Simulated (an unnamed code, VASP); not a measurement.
# One calculation of Rb3RhW, two programs

```
CELL_PARAMETERS angstrom
5.24215 0.00000 0.00000
0.00000 5.24215 0.00000
0.00000 0.00000 5.24215
ATOMIC_POSITIONS crystal
Rb 0.00000 0.50000 0.50000
Rb 0.50000 0.00000 0.50000
Rb 0.50000 0.50000 0.00000
Rh 0.00000 0.00000 0.00000
W 0.50000 0.50000 0.50000
```

Alike in both runs: task relaxation of cell and atoms; functional PBE; k mesh 4 × 4 × 4; occupations gaussian, width 0.1 eV; no spin polarisation.

|  | VASP | unnamed code |
| --- | --- | --- |
| version | VASP 6.6.1 | unnamed code |
| potentials or method | VASP PAW PBE potentials, release 64 (Rb_sv, Rh_pv, W_sv), cutoff 600 eV | scalar-relativistic, plane waves, PAW |
| valence electrons in the cell | 56 | 58 |

VASP gave:

```
gap on the k mesh at the Fermi level, each at its own relaxed structure (eV) : none
relaxed volume (Å³/atom)                                                     : 51.90
relaxed cell length with the largest relative difference (Å)                 : 6.378
```

Task: Which values does the unnamed code return?

Result: gap on the k mesh at the Fermi level, each at its own relaxed structure (eV): none; relaxed volume (Å³/atom): 51.81; relaxed cell length with the largest relative difference (Å): 6.375.

A gap of «none» marks a metal or a gap that the smearing closes. VASP's potentials hold 56 valence electrons a cell and the unnamed code's 58, so a difference there can come from the potentials and not from the codes.

Spin-orbit coupling is off throughout. Noted on VASP's run: the volume moved by over 15 %.

Cost of the runs:

- unnamed code: 39 s of wall time on 1 thread of an Arm Neoverse V2, started by `dft run input.yaml --threads 1 --pin off --max-ram 2560MiB --backend cpu --events-out ev --progress --plain --runs-dir out`.

Each run was timed once on a host shared with other jobs, which can slow it. The unnamed code's time covers its whole relaxation, of 9 steps. The unnamed code was a development build.
